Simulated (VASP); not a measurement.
# Cl (Fm-3m) in VASP: notebook

The runs below take Cl through relaxation of cell and atoms, single point, with PBE.

Program: VASP 6.6.1. These are calculated values, not measurements. Logs are shortened: lines on timing, memory, paths and dates and some standing lists are left out, and cuts for length are marked.

### Step 1. The cell of the first run

Symmetry: Fm-3m, No. 225, cubic system. Conventional cell: a = 4.448 Å, b = 4.448 Å, c = 4.448 Å, α = 90.00°, β = 90.00°, γ = 90.00°. Cl (site symmetry m-3m) has 12 Cl at 3.15 Å within 4.1 Å.

### Step 2. Relaxation of cell and atoms, PBE

Input file INCAR:

```
SYSTEM = Cl
PREC = Accurate ; ENCUT = 500
EDIFF = 1E-7 ; ISMEAR = -1
SIGMA = 0.1 ; LREAL = .FALSE.
LASPH = .TRUE. ; NELM = 120
ALGO = Normal ; ISIF = 3
LWAVE = .FALSE. ; LCHARG = .FALSE.
GGA = PE ; IBRION = 2
NSW = 60 ; EDIFFG = -0.005
GGA_COMPAT = .FALSE. ; NELMIN = 4
```

Input file KPOINTS:

```
Automatic mesh
0
G
  15 15 15
  0 0 0
```

Input file POSCAR:

```
Cl
1.0
    0.0000000000      2.2239800906      2.2239800906
    2.2239800906      0.0000000000      2.2239800906
    2.2239800906      2.2239800906      0.0000000000
Cl
1
Direct
    0.0000000000      0.0000000000      0.0000000000
```

Potentials or basis: VASP PAW PBE potentials, release 64 (Cl).

The run is started by

```sh
$ cat potpaw_PBE.64/Cl/POTCAR > POTCAR
$ mpirun -np 1 vasp_std > vasp.out
```

OUTCAR:

```text
SYSTEM = Cl
   PREC = Accurate
   ENCUT = 500
   EDIFF = 1E-7
   ISMEAR = -1
   LREAL = .FALSE.
   LASPH = .TRUE.
   NELM = 120
   ISIF = 3
   GGA = PE
   IBRION = 2
   NSW = 60
   EDIFFG = -0.005
   NELMIN = 4

 ion  position               nearest neighbor table
   1  0.000  0.000  0.000-

  LATTYP: Found a face centered cubic cell.
 ALAT       =     4.4479601812

  Lattice vectors:

 A1 = (   0.0000000000,   2.2239800906,   2.2239800906)
 A2 = (   2.2239800906,   0.0000000000,   2.2239800906)
 A3 = (   2.2239800906,   2.2239800906,   0.0000000000)

Analysis of symmetry for initial positions (statically):
=====================================================================
 Subroutine PRICEL returns:
 Original cell was already a primitive cell.

 Routine SETGRP: Setting up the symmetry group for a
 face centered cubic supercell.

 Subroutine GETGRP returns: Found 48 space group operations
 (whereof 48 operations were pure point group operations)
 out of a pool of 48 trial point group operations.

The static configuration has the point symmetry O_h .

Analysis of symmetry for dynamics (positions and initial velocities):
=====================================================================
 Subroutine PRICEL returns:
 Original cell was already a primitive cell.

 Routine SETGRP: Setting up the symmetry group for a
 face centered cubic supercell.

 Subroutine GETGRP returns: Found 48 space group operations
 (whereof 48 operations were pure point group operations)
 out of a pool of 48 trial point group operations.

The dynamic configuration has the point symmetry O_h .

 Subroutine INISYM returns: Found 48 space group operations
 (whereof 48 operations are pure point group operations),
 and found     1 'primitive' translations

----------------------------------------------------------------------------------------

                                     Primitive cell

  volume of cell :      22.0000

  direct lattice vectors                    reciprocal lattice vectors
     0.000000000  2.223980091  2.223980091    -0.224822157  0.224822157  0.224822157
     2.223980091  0.000000000  2.223980091     0.224822157 -0.224822157  0.224822157
     2.223980091  2.223980091  0.000000000     0.224822157  0.224822157 -0.224822157

  length of vectors
     3.145182807  3.145182807  3.145182807     0.389403398  0.389403398  0.389403398

  position of ions in fractional coordinates (direct lattice)
     0.000000000  0.000000000  0.000000000

  ion indices of the primitive-cell ions
   primitive index   ion index
                 1           1

----------------------------------------------------------------------------------------

 KPOINTS: Automatic mesh

Automatic generation of k-mesh.
 Grid dimensions read from file:
 generate k-points for:   15   15   15

 Generating k-lattice:

  Cartesian coordinates                     Fractional coordinates (reciprocal lattice)
    -0.014988144  0.014988144  0.014988144     0.066666667  0.000000000  0.000000000
     0.014988144 -0.014988144  0.014988144     0.000000000  0.066666667  0.000000000
     0.014988144  0.014988144 -0.014988144     0.000000000  0.000000000  0.066666667

  Length of vectors
     0.025960227  0.025960227  0.025960227

  Shift w.r.t. Gamma in fractional coordinates (k-lattice)
     0.000000000  0.000000000  0.000000000

 Subroutine IBZKPT returns following result:
 ===========================================

 Found    120 irreducible k-points:

 Following reciprocal coordinates:
            Coordinates               Weight
  0.000000  0.000000  0.000000      1.000000
  0.066667  0.000000  0.000000      8.000000
  0.133333  0.000000  0.000000      8.000000
  0.200000  0.000000  0.000000      8.000000
  0.266667  0.000000  0.000000      8.000000
  0.333333  0.000000  0.000000      8.000000
[... 16 lines left out ...]
  0.133333  0.133333  0.000000      6.000000
  0.200000  0.133333  0.000000     24.000000
 [... further k-points ...]
   k-points           NKPTS =    120   k-points in BZ     NKDIM =    120   number of bands    NBANDS=      7
   number of dos      NEDOS =    301   number of ions     NIONS =      1
   total plane-waves  NPLWV =  13824
   dimension x,y,z NGX =    24 NGY =   24 NGZ =   24
   dimension x,y,z NGXF=    48 NGYF=   48 NGZF=   48
   ions per type =               1
   NGX,Y,Z   is equivalent  to a cutoff of  12.69, 12.69, 12.69 a.u.
   NGXF,Y,Z  is equivalent  to a cutoff of  25.37, 25.37, 25.37 a.u.
 SYSTEM =  Cl
   PREC   = accura    normal or accurate (medium, high low for compatibility)
   ISTART =      0    job   : 0-new  1-cont  2-samecut
   ICHARG =      2    charge: 1-file 2-atom 10-const
   ISPIN  =      1    spin polarized calculation?
   LNONCOLLINEAR =      F non collinear calculations
   LSORBIT =      F    spin-orbit coupling
   LASPH  =      T    aspherical Exc in radial PAW
   ENCUT  =  500.0 eV  36.75 Ry    6.06 a.u.   5.73  5.73  5.73*2*pi/ulx,y,z
   NELM   =    120;   NELMIN=  4; NELMDL= -5     # of ELM steps
   EDIFF  = 0.1E-06   stopping-criterion for ELM
   LREAL  =      F    real-space projection
   EDIFFG = -.5E-02   stopping-criterion for IOM
   NSW    =     60    number of steps for IOM
   IBRION =      2    ionic relax: 0-MD 1-quasi-New 2-CG
   NFREE  =      1    steps in history (QN), initial steepest desc. (CG)
   ISIF   =      3    stress and relaxation
   ISYM   =      2    0-nonsym 1-usesym 2-fastsym
   POTIM  = 0.5000    time-step for ionic-motion
   TEBEG  =    0.0;   TEEND  =   0.0 temperature during run
   PSTRESS=    0.0 pullay stress
   NELECT =       7.0000    total number of electrons
   NUPDOWN=      -1.0000    fix difference up-down
   EMIN   =  10.00;   EMAX   =-10.00  energy-range for DOS
   EFERMI =   0.00;   METHOD = LEGACY
   ISMEAR =    -1;   SIGMA  =   0.10  broadening in eV -4-tet -1-fermi 0-gaus
   EFERMI_NEDOS =   21; number of points for ismear=-14 and -15
   IALGO  =     38    algorithm
   IMIX   =      4    mixing-type and parameters
     AMIX     =   0.40;   BMIX     =  1.00
     AMIX_MAG =   1.60;   BMIX_MAG =  1.00
  volume/ion in A,a.u.               =      22.00       148.46
  Fermi-wavevector in a.u.,A,eV,Ry     =   1.117635  2.112024 16.995143  1.249108
  Thomas-Fermi vector in A             =   2.254259
   LORBIT       =      0    0 simple, 1 ext, 2 COOP (PROOUT), +10 PAW based schemes
   GGA     = PE    functional components
   LHFCALC =     F    Hartree Fock is set to
   AEXX    =    0.0000 exact exchange contribution
   IVDW    =     0    specifies the selected vdW correction
   LEPSILON=     F    determine dielectric tensor
   LRPA    =     F    only Hartree local field effects (RPA)
 conjugate gradient relaxation of ions
 non-spin polarized calculation
  energy-cutoff  :      500.00
  volume of cell :       22.00
 maximum number of plane-waves:       568
   NGX = 11   NGY = 11   NGZ = 11

--------------------------------------- Ionic step        1  -------------------------------------------

 number of electron       7.0000001 magnetization

 Free energy of the ion-electron system (eV)
  ---------------------------------------------------
  ext. energy  EPLUGINS =         0.00000000
  ---------------------------------------------------
  free energy    TOTEN  =        -0.94913939 eV

  energy without entropy =       -0.88372445  energy(sigma->0) =       -0.91643192

------------------------ aborting loop because EDIFF is reached ----------------------------------------

  FORCE on cell =-STRESS in cart. coord.  units (eV):
  Direction    XX          YY          ZZ          XY          YZ          ZX
  --------------------------------------------------------------------------------------
  -------------------------------------------------------------------------------------
  Total       -0.1051696     -0.1051696     -0.1051696      0.0000000      0.0000000      0.0000000
  in kB       -7.6591063     -7.6591063     -7.6591063      0.0000000      0.0000000      0.0000000
  external PRESSURE =      -7.6591063 kB  Pullay stress =       0.0000000 kB

 VOLUME and BASIS-vectors are now :
 -----------------------------------------------------------------------------
  energy-cutoff  :      500.00
  volume of cell :       22.00
      direct lattice vectors                 reciprocal lattice vectors
     0.000000000  2.223980091  2.223980091    -0.224822157  0.224822157  0.224822157
     2.223980091  0.000000000  2.223980091     0.224822157 -0.224822157  0.224822157
     2.223980091  2.223980091  0.000000000     0.224822157  0.224822157 -0.224822157
[... 36 lines left out ...]
 POSITION                                       TOTAL-FORCE (eV/Angst)
 -----------------------------------------------------------------------------------
      0.00000      0.00000      0.00000         0.000000      0.000000     -0.000000
 -----------------------------------------------------------------------------------
    total drift:                                0.000000     -0.000000     -0.000000

  FREE ENERGIE OF THE ION-ELECTRON SYSTEM (eV)
  ---------------------------------------------------
  free  energy   TOTEN  =        -0.9503213937 eV

  energy  without entropy=       -0.8865297191  energy(sigma->0) =       -0.91842556

--------------------------------------- Ionic step        3  -------------------------------------------

 number of electron       7.0000002 magnetization

 Free energy of the ion-electron system (eV)
  ---------------------------------------------------
  ext. energy  EPLUGINS =         0.00000000
  ---------------------------------------------------
  free energy    TOTEN  =        -0.95063862 eV

  energy without entropy =       -0.88813914  energy(sigma->0) =       -0.91938888

 E-fermi :   1.6070     XC(G=0):  -9.5152

 val. band max:        1.6024571715   @ k =   0.3333   0.1333   0.0000
 cond. band min:       1.6104035013   @ k =   0.4000   0.2000   0.0667
 fundamental gap:      0.0079463297
 Fermi energy:         1.6069933616

 k-point     1 :       0.0000    0.0000    0.0000
  band No.  band energies     occupation
      1     -13.6269      2.00000
      2       2.3856      0.00083
      3       2.3856      0.00083
      4       2.3856      0.00083
      5      11.4607      0.00000
      6      15.6781      0.00000
      7      15.6781      0.00000

 k-point     2 :       0.0667    0.0000    0.0000
  band No.  band energies     occupation
      1     -13.5725      2.00000
      2       2.0988      0.01453
      3       2.3574      0.00110
      4       2.3574      0.00110
      5      11.7130      0.00000
      6      15.4529      0.00000
      7      15.7846      0.00000
[... 201 lines left out ...]
 k-point    23 :       0.1333    0.1333    0.0000
  band No.  band energies     occupation
      1     -13.3427      2.00000
      2       1.4290      1.71132
      3       2.0376      0.02661
      4       2.0376      0.02661
      5      12.5902      0.00000
      6      14.3051      0.00000
      7      16.5090      0.00000

 k-point    24 :       0.2000    0.1333    0.0000
  band No.  band energies     occupation
      1     -13.1584      2.00000
      2       0.7916      1.99943
      3       1.8778      0.12497
      4       1.9258      0.07922
      5      12.9986      0.00000
      6      13.9006      0.00000
      7      16.4159      0.00000

 [... further k-points ...]

------------------------ aborting loop because EDIFF is reached ----------------------------------------

  FORCE on cell =-STRESS in cart. coord.  units (eV):
  Direction    XX          YY          ZZ          XY          YZ          ZX
  --------------------------------------------------------------------------------------
  -------------------------------------------------------------------------------------
  Total       -0.0014713     -0.0014713     -0.0014713      0.0000000      0.0000000      0.0000000
  in kB       -0.1101530     -0.1101530     -0.1101530      0.0000000      0.0000000      0.0000000
  external PRESSURE =      -0.1101530 kB  Pullay stress =       0.0000000 kB

 VOLUME and BASIS-vectors are now :
 -----------------------------------------------------------------------------
  energy-cutoff  :      500.00
  volume of cell :       21.40
      direct lattice vectors                 reciprocal lattice vectors
     0.000000000  2.203570868  2.203570868    -0.226904434  0.226904434  0.226904434
     2.203570868  0.000000000  2.203570868     0.226904434 -0.226904434  0.226904434
     2.203570868  2.203570868  0.000000000     0.226904434  0.226904434 -0.226904434

 POSITION                                       TOTAL-FORCE (eV/Angst)
 -----------------------------------------------------------------------------------
      0.00000      0.00000      0.00000         0.000000      0.000000     -0.000000
 -----------------------------------------------------------------------------------
    total drift:                                0.000000      0.000000     -0.000000

  FREE ENERGIE OF THE ION-ELECTRON SYSTEM (eV)
  ---------------------------------------------------
  free  energy   TOTEN  =        -0.9506386218 eV

  energy  without entropy=       -0.8881391354  energy(sigma->0) =       -0.91938888

 reached required accuracy - stopping structural energy minimisation
```

It took 22 s on 1 thread of Intel Xeon 8481C, shared host; peak memory 0.14 GiB.

Results:

```yaml
Free_energy: -0.9506 eV
Relaxed_volume: 21.40 Å³/atom
Relaxed_cell: a = 3.116 Å, b = 3.116 Å, c = 3.116 Å, α = 60.00°, β = 60.00°, γ = 60.00°
Space_group_after_relaxing_to_0.1_Å: Fm-3m (No. 225)
Energy_gained_by_relaxing: 1.5 meV/atom
Ionic_steps: 3
Pressure_after_relaxing: 0.0 GPa
Band_gap_on_the_k_mesh: zero (an odd number of electrons rules out a gap without spin polarisation)
```

Step by step:
| step | energy change (eV) | largest force (eV/Å) | pressure (GPa) | volume (Å³) |
| --- | --- | --- | --- | --- |
| 1 | 0.0000 | 0.0000 | -0.77 | 22.00 |
| 2 | -0.0012 | 0.0000 | -0.36 | 21.67 |
| 3 | -0.0015 | 0.0000 | -0.01 | 21.40 |

Final structure:
```xyz
1
Lattice="0.0000 2.2036 2.2036 2.2036 0.0000 2.2036 2.2036 2.2036 0.0000" Properties=species:S:1:pos:R:3 pbc="T T T"
Cl    0.0000    0.0000    0.0000
```

Levels at points of the mesh, in eV from the Fermi level:
| k point | band 1 | band 2 | band 3 | band 4 | band 5 | band 6 | band 7 |
| --- | --- | --- | --- | --- | --- | --- | --- |
| (0.00, 0.00, 0.00) | -15.23 | 0.78 | 0.78 | 0.78 | 9.85 | 14.07 | 14.07 |

Caveat: an odd number of electrons without spin polarisation forces a metal; a magnetic or distorted state may lie lower.

### Step 3. Single point, PBE

This run uses another cell than the first one, of 8.84 Å³/atom.

Input file INCAR:

```
SYSTEM = Cl
ALGO = Normal
EDIFF = 1E-6
ENCUT = 500
GGA = PE
GGA_COMPAT = .False.
ISIF = 2
ISMEAR = -1
LASPH = .True.
LCHARG = .False.
LREAL = .False.
LWAVE = .False.
NBANDS = 10
NELM = 120
PREC = Accurate
SIGMA = 0.1
```

Input file KPOINTS:

```
k-points
0
Gamma
  20 20 20
  0 0 0
```

Input file POSCAR:

```
Cl
1.0
    0.0000000000      1.6413300809      1.6413300809
    1.6413300809      0.0000000000      1.6413300809
    1.6413300809      1.6413300809      0.0000000000
Cl
1
Direct
    0.0000000000      0.0000000000      0.0000000000
```

Potentials or basis: VASP PAW PBE potentials, release 64 (Cl).

The run is started by

```sh
$ cat potpaw_PBE.64/Cl/POTCAR > POTCAR
$ mpirun -np 1 vasp_std > vasp.out
```

Wall time 16 s (1 thread of Intel Xeon (Emerald Rapids), shared host); peak memory 0.13 GiB.

The run converged. Its results:

| Item | Value |
| --- | --- |
| Free energy | 2.7518 eV |
| Pressure | 207.9 GPa |
| Band gap on the k mesh | zero (an odd number of electrons rules out a gap without spin polarisation) |

Levels at points of the mesh, in eV from the Fermi level:
| k point | band 1 | band 2 | band 3 | band 4 | band 5 | band 6 | band 7 | band 8 |
| --- | --- | --- | --- | --- | --- | --- | --- | --- |
| (0.00, 0.00, 0.00) | -26.24 | 3.71 | 3.71 | 3.71 | 12.71 | 12.71 | 12.71 | 21.15 |
| (0.50, 0.00, 0.00) | -18.69 | -14.63 | 1.34 | 1.34 | 11.14 | 11.51 | 11.51 | 20.12 |
| (0.50, 0.50, 0.00) | -15.35 | -12.96 | -3.60 | -3.60 | 3.24 | 3.77 | 28.46 | 30.70 |

Caveat: the cell stands under pressure; an odd number of electrons without spin polarisation forces a metal; a magnetic or distorted state may lie lower.

The gap in the log of VASP goes by the Fermi energy; the results here count the filled bands.